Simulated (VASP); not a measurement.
Input of a VASP 6.6.1 run:

Contents of POSCAR:

```
NiO
1.0
    0.0000000000      2.0859016414      2.0859016414
    2.0859016414      0.0000000000      2.0859016414
    2.0859016414      2.0859016414      0.0000000000
Ni O
1 1
Direct
    0.0000000000      0.0000000000      0.0000000000
    0.5000000000      0.5000000000      0.5000000000
```

The input INCAR.step1:

```
SYSTEM = NiO
ALGO = Normal
EDIFF = 1E-5
ENCUT = 520
GGA = PE
ISIF = 2
ISMEAR = -1
ISPIN = 2
KPAR = 4
LASPH = .True.
LCHARG = .False.
LMAXMIX = 4
LORBIT = 11
LREAL = .False.
LWAVE = .True.
MAGMOM = 1 0
NBANDS = 19
NELM = 150
PREC = Accurate
SIGMA = 0.05
```

Contents of INCAR.step2:

```
SYSTEM = NiO
ALGO = Normal
EDIFF = 1E-7
ENCUT = 520
GGA = PE
HFSCREEN = 0.2079
ISIF = 2
ISMEAR = -1
ISPIN = 2
ISTART = 1
KPAR = 4
LASPH = .True.
LCHARG = .False.
LHFCALC = .True.
LMAXMIX = 4
LORBIT = 11
LREAL = .False.
LWAVE = .False.
MAGMOM = 1 0
NBANDS = 19
NELM = 150
PREC = Accurate
PRECFOCK = Normal
SIGMA = 0.05
```

KPOINTS

```
k-points
0
Gamma
  8 8 8
  0 0 0
```

Potentials or basis: VASP PAW PBE potentials, release 64 (Ni, O).

Command:

```bash
$ cat potpaw_PBE.64/Ni/POTCAR potpaw_PBE.64/O/POTCAR > POTCAR
$ cp INCAR.step1 INCAR
$ mpirun -np 4 vasp_std > vasp.out
$ cp INCAR.step2 INCAR
$ mpirun -np 4 vasp_std > vasp.out
```

**Question.** What does it give for the band gap on the k mesh?

**Answer.** 2.96 eV (least direct gap 4.08 eV).

**Question.** Estimate the site moments.

**Answer.** Ni +1.74; O +0.23 μB.

Caveat: a cell with one magnetic atom can't hold antiferromagnetic order, which such compounds often take. A k mesh can miss the band edges.

Time and hardware: the HSE06 single point behind this (2 atoms in its input) took 2 h of wall time on 4 MPI ranks of Intel Xeon Platinum 8259CL (Skylake/Cascade Lake). The host was shared, so the time is rough.
